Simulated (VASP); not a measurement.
# BN (P6_3mc) in VASP: single point with PBE

Aim: the single point of BN with PBE.

Program: VASP 6.6.1. These are calculated values, not measurements. Logs are shortened: lines on timing, memory, paths and dates and some standing lists are left out, and cuts for length are marked.

## 1. The cell of the first run

It takes space group P6_3mc (No. 186, hexagonal). Conventional cell: a = 2.536 Å, b = 2.536 Å, c = 4.199 Å, α = 90.00°, β = 90.00°, γ = 120.00°. B (site symmetry 3m) has 4 N at 1.56 to 1.57 Å within 2.1 Å. N (site symmetry 3m) has 4 B at 1.56 to 1.57 Å within 2.1 Å.

## 2. Single point, PBE

Contents of INCAR:

```
SYSTEM = BN
ALGO = Normal
EDIFF = 1E-6
ENCUT = 600
GGA = PE
GGA_COMPAT = .FALSE.
ISIF = 2
ISMEAR = 0
LASPH = .TRUE.
LCHARG = .FALSE.
LREAL = .FALSE.
LWAVE = .FALSE.
NBANDS = 16
NELM = 120
PREC = Accurate
SIGMA = 0.01
```

Contents of KPOINTS:

```
k-points
0
G
  12 12 6
  0 0 0
```

Contents of POSCAR:

```
BN
1.0
    2.5360000000      0.0000000000      0.0000000000
   -1.2680000000      2.1962400000      0.0000000000
    0.0000000000      0.0000000000      4.1990000000
B N
2 2
Direct
    0.6666666667      0.3333333333      0.0000000000
    0.3333333333      0.6666666667      0.5000000000
    0.6666666667      0.3333333333      0.3750000000
    0.3333333333      0.6666666667      0.8750000000
```

Potentials or basis: VASP PAW PBE potentials, release 64 (B, N).

Launch:

```
cat potpaw_PBE.64/B/POTCAR potpaw_PBE.64/N/POTCAR > POTCAR
mpirun -np 1 vasp_std > vasp.out
```

OUTCAR:

```text
SYSTEM = BN
   EDIFF = 1E-6
   ENCUT = 600
   GGA = PE
   ISIF = 2
   ISMEAR = 0
   LASPH = .TRUE.
   LREAL = .FALSE.
   NELM = 120
   PREC = Accurate

 ion  position               nearest neighbor table
   1  0.667  0.333  0.000-   4 1.56   4 1.56   4 1.56   3 1.57
   2  0.333  0.667  0.500-   3 1.56   3 1.56   3 1.56   4 1.57
   3  0.667  0.333  0.375-   2 1.56   2 1.56   2 1.56   1 1.57
   4  0.333  0.667  0.875-   1 1.56   1 1.56   1 1.56   2 1.57

  LATTYP: Found a hexagonal cell.
 ALAT       =     2.5360000000
 C/A-ratio  =     1.6557570978

  Lattice vectors:

 A1 = (   2.5360000000,   0.0000000000,   0.0000000000)
 A2 = (  -1.2680000000,   2.1962400000,   0.0000000000)
 A3 = (   0.0000000000,   0.0000000000,   4.1990000000)

Analysis of symmetry for initial positions (statically):
=====================================================================
 Subroutine PRICEL returns:
 Original cell was already a primitive cell.

 Routine SETGRP: Setting up the symmetry group for a
 hexagonal supercell.

 Subroutine GETGRP returns: Found 12 space group operations
 (whereof  6 operations were pure point group operations)
 out of a pool of 24 trial point group operations.

The static configuration has the point symmetry C_3v.
 The point group associated with its full space group is C_6v.

Analysis of symmetry for dynamics (positions and initial velocities):
=====================================================================
 Subroutine PRICEL returns:
 Original cell was already a primitive cell.

 Routine SETGRP: Setting up the symmetry group for a
 hexagonal supercell.

 Subroutine GETGRP returns: Found 12 space group operations
 (whereof  6 operations were pure point group operations)
 out of a pool of 24 trial point group operations.

The dynamic configuration has the point symmetry C_3v.
 The point group associated with its full space group is C_6v.

 Subroutine INISYM returns: Found 12 space group operations
 (whereof  6 operations are pure point group operations),
 and found     1 'primitive' translations

----------------------------------------------------------------------------------------

                                     Primitive cell

  volume of cell :      23.3870

  direct lattice vectors                    reciprocal lattice vectors
     2.536000000  0.000000000  0.000000000     0.394321767  0.227661822  0.000000000
    -1.268000000  2.196240000  0.000000000     0.000000000  0.455323644  0.000000000
     0.000000000  0.000000000  4.199000000     0.000000000  0.000000000  0.238151941

  length of vectors
     2.536000000  2.535999633  4.199000000     0.455323578  0.455323644  0.238151941

  position of ions in fractional coordinates (direct lattice)
     0.666666667  0.333333333  0.000000000
     0.333333333  0.666666667  0.500000000
     0.666666667  0.333333333  0.375000000
     0.333333333  0.666666667  0.875000000

  ion indices of the primitive-cell ions
   primitive index   ion index
                 1           1
                 2           2
                 3           3
                 4           4

----------------------------------------------------------------------------------------

 KPOINTS: k-points

Automatic generation of k-mesh.
 Grid dimensions read from file:
 generate k-points for:   12   12    6

 Generating k-lattice:

  Cartesian coordinates                     Fractional coordinates (reciprocal lattice)
     0.032860147  0.018971819  0.000000000     0.083333333  0.000000000  0.000000000
     0.000000000  0.037943637  0.000000000     0.000000000  0.083333333  0.000000000
     0.000000000  0.000000000  0.039691990     0.000000000  0.000000000  0.166666667

  Length of vectors
     0.037943632  0.037943637  0.039691990

  Shift w.r.t. Gamma in fractional coordinates (k-lattice)
     0.000000000  0.000000000  0.000000000

 Subroutine IBZKPT returns following result:
 ===========================================

 Found     76 irreducible k-points:

 Following reciprocal coordinates:
            Coordinates               Weight
  0.000000  0.000000  0.000000      1.000000
  0.083333 -0.000000  0.000000      6.000000
  0.166667 -0.000000  0.000000      6.000000
  0.250000 -0.000000  0.000000      6.000000
  0.333333 -0.000000  0.000000      6.000000
  0.416667 -0.000000  0.000000      6.000000
[... 16 lines left out ...]
  0.250000 -0.000000  0.166667     12.000000
  0.333333 -0.000000  0.166667     12.000000
 [... further k-points ...]
   k-points           NKPTS =     76   k-points in BZ     NKDIM =     76   number of bands    NBANDS=     16
   number of dos      NEDOS =    301   number of ions     NIONS =      4
   total plane-waves  NPLWV =  14400
   dimension x,y,z NGX =    20 NGY =   20 NGZ =   36
   dimension x,y,z NGXF=    40 NGYF=   40 NGZF=   72
   ions per type =               2   2
   NGX,Y,Z   is equivalent  to a cutoff of  13.11, 13.11, 14.25 a.u.
   NGXF,Y,Z  is equivalent  to a cutoff of  26.22, 26.22, 28.51 a.u.
 SYSTEM =  BN
   PREC   = accura    normal or accurate (medium, high low for compatibility)
   ISTART =      0    job   : 0-new  1-cont  2-samecut
   ICHARG =      2    charge: 1-file 2-atom 10-const
   ISPIN  =      1    spin polarized calculation?
   LNONCOLLINEAR =      F non collinear calculations
   LSORBIT =      F    spin-orbit coupling
   LASPH  =      T    aspherical Exc in radial PAW
   ENCUT  =  600.0 eV  44.10 Ry    6.64 a.u.   5.07  5.07  8.39*2*pi/ulx,y,z
   NELM   =    120;   NELMIN=  2; NELMDL= -5     # of ELM steps
   EDIFF  = 0.1E-05   stopping-criterion for ELM
   LREAL  =      F    real-space projection
[... 7 lines left out ...]
   TEBEG  =    0.0;   TEEND  =   0.0 temperature during run
   PSTRESS=    0.0 pullay stress
   NELECT =      16.0000    total number of electrons
   NUPDOWN=      -1.0000    fix difference up-down
   EMIN   =  10.00;   EMAX   =-10.00  energy-range for DOS
   EFERMI =   0.00;   METHOD = LEGACY
   ISMEAR =     0;   SIGMA  =   0.01  broadening in eV -4-tet -1-fermi 0-gaus
   EFERMI_NEDOS =   21; number of points for ismear=-14 and -15
   IALGO  =     38    algorithm
   IMIX   =      4    mixing-type and parameters
     AMIX     =   0.40;   BMIX     =  1.00
     AMIX_MAG =   1.60;   BMIX_MAG =  1.00
  volume/ion in A,a.u.               =       5.85        39.46
  Fermi-wavevector in a.u.,A,eV,Ry     =   1.442524  2.725976 28.312048  2.080877
  Thomas-Fermi vector in A             =   2.561035
   LORBIT       =      0    0 simple, 1 ext, 2 COOP (PROOUT), +10 PAW based schemes
   GGA     = PE    functional components
   LHFCALC =     F    Hartree Fock is set to
   AEXX    =    0.0000 exact exchange contribution
   IVDW    =     0    specifies the selected vdW correction
   LEPSILON=     F    determine dielectric tensor
   LRPA    =     F    only Hartree local field effects (RPA)
 non-spin polarized calculation
 Gauss-broadening in eV      SIGMA  =   0.01
  energy-cutoff  :      600.00
  volume of cell :       23.39
 maximum number of plane-waves:       801
   NGX = 11   NGY = 11   NGZ = 17

 number of electron      16.0000003 magnetization

 Free energy of the ion-electron system (eV)
  ---------------------------------------------------
  ext. energy  EPLUGINS =         0.00000000
  ---------------------------------------------------
  free energy    TOTEN  =       -34.82634793 eV

  energy without entropy =      -34.82634793  energy(sigma->0) =      -34.82634793

 E-fermi :   7.8374     XC(G=0): -12.8633

 val. band max:        7.6800907878   @ k =   0.0000   0.0000   0.0000
 cond. band min:      12.8796305280   @ k =   0.3333   0.3333   0.0000
 fundamental gap:      5.1995397402
 Fermi energy:         7.8374116999

 k-point     1 :       0.0000    0.0000    0.0000
  band No.  band energies     occupation
      1     -12.8384      2.00000
      2      -8.6449      2.00000
      3      -3.3279      2.00000
      4       5.5457      2.00000
      5       5.5457      2.00000
      6       7.4317      2.00000
[... 8 lines left out ...]
     15      19.6663      0.00000
     16      24.0210      0.00000

 k-point     2 :       0.0833   -0.0000    0.0000
  band No.  band energies     occupation
      1     -12.6859      2.00000
      2      -8.5275      2.00000
      3      -3.1766      2.00000
      4       4.8489      2.00000
      5       5.2592      2.00000
      6       7.1036      2.00000
[... 8 lines left out ...]
     15      20.1137      0.00000
     16      23.7873      0.00000

 k-point     3 :       0.1667   -0.0000    0.0000
  band No.  band energies     occupation
      1     -12.2331      2.00000
      2      -8.1915      2.00000
      3      -2.7288      2.00000
      4       3.1715      2.00000
      5       4.5872      2.00000
      6       5.6802      2.00000
[... 8 lines left out ...]
     15      21.2777      0.00000
     16      23.1062      0.00000

 k-point     4 :       0.2500   -0.0000    0.0000
  band No.  band energies     occupation
      1     -11.4970      2.00000
      2      -7.6995      2.00000
      3      -2.0054      2.00000
      4       1.1831      2.00000
      5       3.8358      2.00000
      6       3.8987      2.00000
[... 8 lines left out ...]
     15      22.7839      0.00000
     16      23.2346      0.00000
[... 324 lines left out ...]
 k-point    22 :       0.1667   -0.0000    0.1667
  band No.  band energies     occupation
      1     -12.0688      2.00000
      2      -8.7282      2.00000
      3      -1.9249      2.00000
      4       3.3167      2.00000
      5       4.7195      2.00000
      6       5.2441      2.00000
[... 8 lines left out ...]
     15      20.9602      0.00000
     16      23.1018      0.00000

 k-point    23 :       0.2500   -0.0000    0.1667
  band No.  band energies     occupation
      1     -11.3378      2.00000
      2      -8.1767      2.00000
      3      -1.3478      2.00000
      4       1.4016      2.00000
      5       3.4649      2.00000
      6       3.9754      2.00000
[... 8 lines left out ...]
     15      22.4454      0.00000
     16      23.3180      0.00000

 k-point    24 :       0.3333   -0.0000    0.1667
  band No.  band energies     occupation
      1     -10.3698      2.00000
      2      -7.5828      2.00000
      3      -1.1999      2.00000
      4       0.2551      2.00000
      5       1.6661      2.00000
      6       3.3480      2.00000
[... 8 lines left out ...]
     15      23.8543      0.00000
     16      24.1346      0.00000

 [... further k-points ...]

------------------------ aborting loop because EDIFF is reached ----------------------------------------

  FORCE on cell =-STRESS in cart. coord.  units (eV):
  Direction    XX          YY          ZZ          XY          YZ          ZX
  --------------------------------------------------------------------------------------
  -------------------------------------------------------------------------------------
  Total        1.2260046      1.2260041      1.0502587      0.0000000      0.0000000      0.0000000
  in kB       83.9900341     83.9900017     71.9501878      0.0000000      0.0000000      0.0000000
  external PRESSURE =      79.9767412 kB  Pullay stress =       0.0000000 kB

 VOLUME and BASIS-vectors are now :
 -----------------------------------------------------------------------------
  energy-cutoff  :      600.00
  volume of cell :       23.39
      direct lattice vectors                 reciprocal lattice vectors
     2.536000000  0.000000000  0.000000000     0.394321767  0.227661822  0.000000000
    -1.268000000  2.196240000  0.000000000     0.000000000  0.455323644  0.000000000
     0.000000000  0.000000000  4.199000000     0.000000000  0.000000000  0.238151941

 POSITION                                       TOTAL-FORCE (eV/Angst)
 -----------------------------------------------------------------------------------
      1.26800      0.73208      0.00000         0.000000     -0.000000      0.057899
     -0.00000      1.46416      2.09950        -0.000000      0.000000      0.057899
      1.26800      0.73208      1.57462         0.000000     -0.000000     -0.057899
     -0.00000      1.46416      3.67413        -0.000000      0.000000     -0.057899
 -----------------------------------------------------------------------------------
    total drift:                                0.000000     -0.000000     -0.000241

  FREE ENERGIE OF THE ION-ELECTRON SYSTEM (eV)
  ---------------------------------------------------
  free  energy   TOTEN  =       -34.8263479322 eV

  energy  without entropy=      -34.8263479322  energy(sigma->0) =      -34.82634793
```

It took 22 s on 1 thread of Intel Xeon 8481C, shared host; peak memory 0.15 GiB.

What came out:

```
Free energy            : -34.8263 eV
Pressure               : 8.0 GPa
Largest force          : 0.058 eV/Å
Band gap on the k mesh : 5.20 eV (least direct gap 8.35 eV)
```

Forces on the atoms (eV/Å):
```
B    0.000  0.000  0.058
B    0.000  0.000  0.058
N    0.000  0.000 -0.058
N    0.000  0.000 -0.058
```

Caveat: the cell stands under pressure.
